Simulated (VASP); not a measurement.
# BeSe2 (P4/nmm) in VASP: single point with PBE

Aim: the single point of BeSe2 with PBE.

Program: VASP 6.6.1. These are calculated values, not measurements. Logs are shortened: lines on timing, memory, paths and dates and some standing lists are left out, and cuts for length are marked.

## Step 1: The cell of the first run

Symmetry: P4/nmm, No. 129, tetragonal system. Conventional cell: a = 3.697 Å, b = 3.697 Å, c = 10.461 Å, α = 90.00°, β = 90.00°, γ = 90.00°. Be (site symmetry -4m2) has 4 Se at 2.27 Å and 4 Be at 2.61 Å within 3.0 Å. Within 3.0 Å of Se (site symmetry 4mm) lie 4 Be at 2.27 Å. Within 3.4 Å of Se (site symmetry -4m2) lie 4 Se at 2.61 Å.

## Step 2: Single point, PBE

Input file INCAR:

```
PREC = Accurate
ENCUT = 600
EDIFF = 1E-6
ISMEAR = 0
SIGMA = 0.1
LREAL = False
LASPH = True
NELM = 120
ALGO = Normal
ISIF = 2
LWAVE = False
LCHARG = False
GGA = PE
NBANDS = 23
GGA_COMPAT = False
```

Input file KPOINTS:

```
regular mesh
0
Gamma
  6 6 2
```

Input file POSCAR:

```
BeSe2
1.0
    3.6967153907      0.0000000000      0.0000000000
    0.0000000000      3.6967153907      0.0000000000
    0.0000000000      0.0000000000     10.4609373323
Be Se
2 4
Direct
    0.5000000000      0.5000000000      0.0000000000
    0.0000000000      0.0000000000      0.0000000000
    0.5000000000      0.0000000000      0.8732821196
    0.0000000000      0.5000000000      0.1267178804
    0.5000000000      0.5000000000      0.5000000000
    0.0000000000      0.0000000000      0.5000000000
```

Potentials or basis: VASP PAW PBE potentials, release 64 (Be, Se).

Launch:

```sh
cat potpaw_PBE.64/Be/POTCAR potpaw_PBE.64/Se/POTCAR > POTCAR
mpirun -np 1 vasp_std > vasp.out
```

OUTCAR:

```text
PREC = Accurate
   ENCUT = 600
   EDIFF = 1E-6
   ISMEAR = 0
   LREAL = False
   LASPH = True
   NELM = 120
   ISIF = 2
   GGA = PE

 ion  position               nearest neighbor table
   1  0.500  0.500  0.000-   3 2.27   4 2.27   3 2.27   4 2.27
   2  0.000  0.000  0.000-   3 2.27   4 2.27   4 2.27   3 2.27
   3  0.500  0.000  0.873-   1 2.27   2 2.27   1 2.27   2 2.27
   4  0.000  0.500  0.127-   1 2.27   2 2.27   2 2.27   1 2.27
   5  0.500  0.500  0.500-   6 2.61   6 2.61   6 2.61   6 2.61
   6  0.000  0.000  0.500-   5 2.61   5 2.61   5 2.61   5 2.61

  LATTYP: Found a simple tetragonal cell.
 ALAT       =     3.6967153907
 C/A-ratio  =     2.8297924581

  Lattice vectors:

 A1 = (   3.6967153907,   0.0000000000,   0.0000000000)
 A2 = (   0.0000000000,   3.6967153907,   0.0000000000)
 A3 = (   0.0000000000,   0.0000000000,  10.4609373323)

Analysis of symmetry for initial positions (statically):
=====================================================================
 Subroutine PRICEL returns:
 Original cell was already a primitive cell.

 Routine SETGRP: Setting up the symmetry group for a
 simple tetragonal supercell.

 Subroutine GETGRP returns: Found 16 space group operations
 (whereof  8 operations were pure point group operations)
 out of a pool of 16 trial point group operations.

The static configuration has the point symmetry D_2d.
 The point group associated with its full space group is D_4h.

Analysis of symmetry for dynamics (positions and initial velocities):
=====================================================================
 Subroutine PRICEL returns:
 Original cell was already a primitive cell.

 Routine SETGRP: Setting up the symmetry group for a
 simple tetragonal supercell.

 Subroutine GETGRP returns: Found 16 space group operations
 (whereof  8 operations were pure point group operations)
 out of a pool of 16 trial point group operations.

The dynamic configuration has the point symmetry D_2d.
 The point group associated with its full space group is D_4h.

 Subroutine INISYM returns: Found 16 space group operations
 (whereof  8 operations are pure point group operations),
 and found     1 'primitive' translations

----------------------------------------------------------------------------------------

                                     Primitive cell

  volume of cell :     142.9561

  direct lattice vectors                    reciprocal lattice vectors
     3.696715391  0.000000000  0.000000000     0.270510411  0.000000000  0.000000000
     0.000000000  3.696715391  0.000000000     0.000000000  0.270510411  0.000000000
     0.000000000  0.000000000 10.460937332     0.000000000  0.000000000  0.095593728

  length of vectors
     3.696715391  3.696715391 10.460937332     0.270510411  0.270510411  0.095593728

  position of ions in fractional coordinates (direct lattice)
     0.500000000  0.500000000  0.000000000
     0.000000000  0.000000000  0.000000000
     0.500000000  0.000000000  0.873282120
     0.000000000  0.500000000  0.126717880
     0.500000000  0.500000000  0.500000000
     0.000000000  0.000000000  0.500000000

  ion indices of the primitive-cell ions
   primitive index   ion index
                 1           1
                 2           2
                 3           3
                 4           4
                 5           5
                 6           6

----------------------------------------------------------------------------------------

 KPOINTS: regular mesh

Automatic generation of k-mesh.
 Grid dimensions read from file:
 generate k-points for:    6    6    2

 Generating k-lattice:

  Cartesian coordinates                     Fractional coordinates (reciprocal lattice)
     0.045085069  0.000000000  0.000000000     0.166666667  0.000000000  0.000000000
     0.000000000  0.045085069  0.000000000     0.000000000  0.166666667  0.000000000
     0.000000000  0.000000000  0.047796864     0.000000000  0.000000000  0.500000000

  Length of vectors
     0.045085069  0.045085069  0.047796864

  Shift w.r.t. Gamma in fractional coordinates (k-lattice)
     0.000000000  0.000000000  0.000000000

 Subroutine IBZKPT returns following result:
 ===========================================

 Found     20 irreducible k-points:

 Following reciprocal coordinates:
            Coordinates               Weight
  0.000000  0.000000  0.000000      1.000000
  0.166667  0.000000  0.000000      4.000000
  0.333333  0.000000  0.000000      4.000000
  0.500000  0.000000  0.000000      2.000000
  0.166667  0.166667  0.000000      4.000000
  0.333333  0.166667  0.000000      8.000000
[... 12 lines left out ...]
  0.500000  0.333333  0.500000      4.000000
  0.500000  0.500000  0.500000      1.000000
   k-points           NKPTS =     20   k-points in BZ     NKDIM =     20   number of bands    NBANDS=     23
   number of dos      NEDOS =    301   number of ions     NIONS =      6
   total plane-waves  NPLWV =  75600
   dimension x,y,z NGX =    30 NGY =   30 NGZ =   84
   dimension x,y,z NGXF=    60 NGYF=   60 NGZF=  168
   ions per type =               2   4
   NGX,Y,Z   is equivalent  to a cutoff of  13.49, 13.49, 13.35 a.u.
   NGXF,Y,Z  is equivalent  to a cutoff of  26.98, 26.98, 26.70 a.u.
 SYSTEM =  unknown system
   PREC   = accura    normal or accurate (medium, high low for compatibility)
   ISTART =      0    job   : 0-new  1-cont  2-samecut
   ICHARG =      2    charge: 1-file 2-atom 10-const
   ISPIN  =      1    spin polarized calculation?
   LNONCOLLINEAR =      F non collinear calculations
   LSORBIT =      F    spin-orbit coupling
   LASPH  =      T    aspherical Exc in radial PAW
   ENCUT  =  600.0 eV  44.10 Ry    6.64 a.u.   7.38  7.38 20.89*2*pi/ulx,y,z
   NELM   =    120;   NELMIN=  2; NELMDL= -5     # of ELM steps
   EDIFF  = 0.1E-05   stopping-criterion for ELM
   LREAL  =      F    real-space projection
   EDIFFG = 0.1E-04   stopping-criterion for IOM
   NSW    =      0    number of steps for IOM
   IBRION =     -1    ionic relax: 0-MD 1-quasi-New 2-CG
   NFREE  =      0    steps in history (QN), initial steepest desc. (CG)
   ISIF   =      2    stress and relaxation
   ISYM   =      2    0-nonsym 1-usesym 2-fastsym
   POTIM  = 0.5000    time-step for ionic-motion
   TEBEG  =    0.0;   TEEND  =   0.0 temperature during run
   PSTRESS=    0.0 pullay stress
   NELECT =      28.0000    total number of electrons
   NUPDOWN=      -1.0000    fix difference up-down
   EMIN   =  10.00;   EMAX   =-10.00  energy-range for DOS
   EFERMI =   0.00;   METHOD = LEGACY
   ISMEAR =     0;   SIGMA  =   0.10  broadening in eV -4-tet -1-fermi 0-gaus
   EFERMI_NEDOS =   21; number of points for ismear=-14 and -15
   IALGO  =     38    algorithm
   IMIX   =      4    mixing-type and parameters
     AMIX     =   0.40;   BMIX     =  1.00
     AMIX_MAG =   1.60;   BMIX_MAG =  1.00
  volume/ion in A,a.u.               =      23.83       160.79
  Fermi-wavevector in a.u.,A,eV,Ry     =   0.950736  1.796631 12.298293  0.903899
  Thomas-Fermi vector in A             =   2.079141
   LORBIT       =      0    0 simple, 1 ext, 2 COOP (PROOUT), +10 PAW based schemes
   GGA     = PE    functional components
   LHFCALC =     F    Hartree Fock is set to
   AEXX    =    0.0000 exact exchange contribution
   IVDW    =     0    specifies the selected vdW correction
   LEPSILON=     F    determine dielectric tensor
   LRPA    =     F    only Hartree local field effects (RPA)
 non-spin polarized calculation
 Gauss-broadening in eV      SIGMA  =   0.10
  energy-cutoff  :      600.00
  volume of cell :      142.96
 maximum number of plane-waves:      4825
 NGX is ok and might be reduce to    30

 number of electron      28.0000001 magnetization

 Free energy of the ion-electron system (eV)
  ---------------------------------------------------
  ext. energy  EPLUGINS =         0.00000000
  ---------------------------------------------------
  free energy    TOTEN  =       -23.83694421 eV

  energy without entropy =      -23.82442697  energy(sigma->0) =      -23.83068559

 E-fermi :   1.8612     XC(G=0):  -8.2853

 val. band max:        1.8401534433   @ k =   0.3333   0.1667   0.0000
 cond. band min:       2.0162694448   @ k =   0.1667   0.1667   0.0000
 fundamental gap:      0.1761160015
 Fermi energy:         1.8612353154

 k-point     1 :       0.0000    0.0000    0.0000
  band No.  band energies     occupation
      1     -13.8558      2.00000
      2     -11.8355      2.00000
      3     -10.5715      2.00000
      4      -7.4081      2.00000
      5      -2.5318      2.00000
      6      -2.5318      2.00000
[... 15 lines left out ...]
     22       8.2072      0.00000
     23       8.2072      0.00000

 k-point     2 :       0.1667    0.0000    0.0000
  band No.  band energies     occupation
      1     -13.5924      2.00000
      2     -11.6790      2.00000
      3     -10.5333      2.00000
      4      -8.2745      2.00000
      5      -2.2880      2.00000
      6      -2.2282      2.00000
[... 15 lines left out ...]
     22       7.5417      0.00000
     23       8.1761      0.00000

 k-point     3 :       0.3333    0.0000    0.0000
  band No.  band energies     occupation
      1     -12.8137      2.00000
      2     -11.2671      2.00000
      3     -10.5360      2.00000
      4      -9.9474      2.00000
      5      -3.2909      2.00000
      6      -2.6921      2.00000
[... 15 lines left out ...]
     22       8.0240      0.00000
     23       8.7490      0.00000
[... 391 lines left out ...]
 k-point    19 :       0.5000    0.3333    0.5000
  band No.  band energies     occupation
      1     -10.9813      2.00000
      2     -10.9813      2.00000
      3     -10.4682      2.00000
      4     -10.4682      2.00000
      5      -4.2217      2.00000
      6      -4.2217      2.00000
[... 15 lines left out ...]
     22       8.3618      0.00000
     23       9.5031      0.00000

 k-point    20 :       0.5000    0.5000    0.5000
  band No.  band energies     occupation
      1     -10.7294      2.00000
      2     -10.7294      2.00000
      3     -10.3450      2.00000
      4     -10.3450      2.00000
      5      -5.0142      2.00000
      6      -5.0142      2.00000
[... 15 lines left out ...]
     22       7.9167      0.00000
     23       9.7942      0.00000

------------------------ aborting loop because EDIFF is reached ----------------------------------------

  FORCE on cell =-STRESS in cart. coord.  units (eV):
  Direction    XX          YY          ZZ          XY          YZ          ZX
  --------------------------------------------------------------------------------------
  -------------------------------------------------------------------------------------
  Total        0.1356906      0.1356906      0.6405352      0.0000000      0.0000000     -0.0000000
  in kB        1.5207496      1.5207496      7.1787849      0.0000000      0.0000000     -0.0000000
  external PRESSURE =       3.4067614 kB  Pullay stress =       0.0000000 kB

 VOLUME and BASIS-vectors are now :
 -----------------------------------------------------------------------------
  energy-cutoff  :      600.00
  volume of cell :      142.96
      direct lattice vectors                 reciprocal lattice vectors
     3.696715391  0.000000000  0.000000000     0.270510411  0.000000000  0.000000000
     0.000000000  3.696715391  0.000000000     0.000000000  0.270510411  0.000000000
     0.000000000  0.000000000 10.460937332     0.000000000  0.000000000  0.095593728

 POSITION                                       TOTAL-FORCE (eV/Angst)
 -----------------------------------------------------------------------------------
      1.84836      1.84836      0.00000         0.000000      0.000000      0.000000
      0.00000      0.00000      0.00000         0.000000     -0.000000      0.000000
      1.84836      0.00000      9.13535         0.000000      0.000000     -0.070975
      0.00000      1.84836      1.32559        -0.000000     -0.000000      0.070975
      1.84836      1.84836      5.23047        -0.000000     -0.000000      0.000000
      0.00000      0.00000      5.23047         0.000000     -0.000000      0.000000
 -----------------------------------------------------------------------------------
    total drift:                                0.000000     -0.000000      0.000000

  FREE ENERGIE OF THE ION-ELECTRON SYSTEM (eV)
  ---------------------------------------------------
  free  energy   TOTEN  =       -23.8369442052 eV

  energy  without entropy=      -23.8244269665  energy(sigma->0) =      -23.83068559
```

Wall time 76 s (1 thread of Intel Xeon 8481C, shared host); peak memory 0.28 GiB.

Results:

* Free energy: -23.8369 eV
* Pressure: 0.3 GPa
* Largest force: 0.071 eV/Å
* Band gap on the k mesh: zero (bands 14 and 15 overlap by 2.25 eV)

Forces in eV/Å, atoms in the order of the input:
```
Be   0.000  0.000  0.000
Be   0.000  0.000  0.000
Se   0.000  0.000 -0.071
Se   0.000  0.000  0.071
Se   0.000  0.000  0.000
Se   0.000  0.000  0.000
```

Levels at points of the mesh, in eV from the Fermi level:
| k point | band 11 | band 12 | band 13 | band 14 | band 15 | band 16 | band 17 | band 18 |
| --- | --- | --- | --- | --- | --- | --- | --- | --- |
| (0.00, 0.00, 0.00) | -1.15 | -0.48 | -0.48 | 1.36 | 2.62 | 3.43 | 3.78 | 3.99 |
| (0.50, 0.00, 0.00) | -1.65 | -1.65 | -1.50 | -1.50 | -0.89 | -0.89 | 4.18 | 4.18 |
| (0.50, 0.50, 0.00) | -2.95 | -2.95 | -1.14 | -1.14 | 3.81 | 3.81 | 5.23 | 5.23 |
| (0.00, 0.00, 0.50) | -1.40 | -0.48 | -0.48 | 1.36 | 2.61 | 3.44 | 3.99 | 3.99 |
| (0.50, 0.00, 0.50) | -1.50 | -1.50 | -1.39 | -1.39 | -0.89 | -0.89 | 4.15 | 4.15 |
| (0.50, 0.50, 0.50) | -2.95 | -2.95 | -1.17 | -1.17 | 3.67 | 3.67 | 5.45 | 5.45 |

Caveat: this functional lacks dispersion, which binds layers or chains, so the pressure and a relaxed spacing across them are unreliable.

The gap in the log of VASP goes by the Fermi energy; the results here count the filled bands.